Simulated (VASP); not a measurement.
A run of VASP 6.6.1 is set up as follows.

The input INCAR:

```
PREC     = Accurate       # precision mode
ENCUT    = 500            # plane-wave cutoff, eV
EDIFF    = 1E-7           # SCF threshold, eV
ISMEAR   = 0              # smearing method
SIGMA    = 0.1            # smearing width, eV
LREAL    = False          # projectors in reciprocal space
LASPH    = True           # aspherical terms in the spheres
NELM     = 200            # most SCF steps
ALGO     = Normal         # electronic algorithm
ISIF     = 3              # what is computed and relaxed
LWAVE    = False          # write WAVECAR
LCHARG   = False          # write CHGCAR
ISPIN    = 2              # spin polarisation
MAGMOM   = 0 1.17 0 0 0   # initial moments
LORBIT   = 11             # projections on sites
LMAXMIX  = 6              # l up to which the mixer works
GGA      = PE             # functional
IBRION   = 2              # ionic algorithm
NSW      = 100            # ionic steps
EDIFFG   = -0.01          # ionic threshold
GGA_COMPAT= False        
NELMIN   = 4            
KPAR     = 4
```

KPOINTS

```
Automatic mesh
0
Gamma
  10 10 4
```

Contents of POSCAR:

```
HoNbTe3
1.0
    3.9050015922      0.0000000000      0.0000000000
    0.0000000000      3.9050015922      0.0000000000
    0.0000000000      0.0000000000      9.6025127096
Ho Nb Te
1 1 3
Direct
    0.5000000000      0.5000000000      0.0000000000
    0.0000000000      0.0000000000      0.5000000000
    0.5000000000      0.5000000000      0.3324792162
    0.5000000000      0.5000000000      0.6675207838
    0.0000000000      0.0000000000      0.0000000000
```

Potentials or basis: VASP PAW PBE potentials, release 64 (Ho_3, Nb_sv, Te), 4f in core.

The run is started by

```bash
$ cat potpaw_PBE.64/Ho_3/POTCAR potpaw_PBE.64/Nb_sv/POTCAR potpaw_PBE.64/Te/POTCAR > POTCAR
$ mpirun -np 4 vasp_std > vasp.out
```

(1) Predict the site moments.

(2) Predict the space group after relaxing (to 0.1 Å).

Results:

(1) Ho +0.01; Nb +0.56; Te -0.05, -0.00 (each value once) μB.

(2) P4/mmm (No. 123).

Caveat: the magnetic or orbital state may not be the lowest.

The PBE cell relaxation behind this (5 atoms in its input) needed 3.8 min of wall time on 4 MPI ranks of Intel Xeon 6975P-C (Granite Rapids). The host was shared with other jobs, which can slow a run.
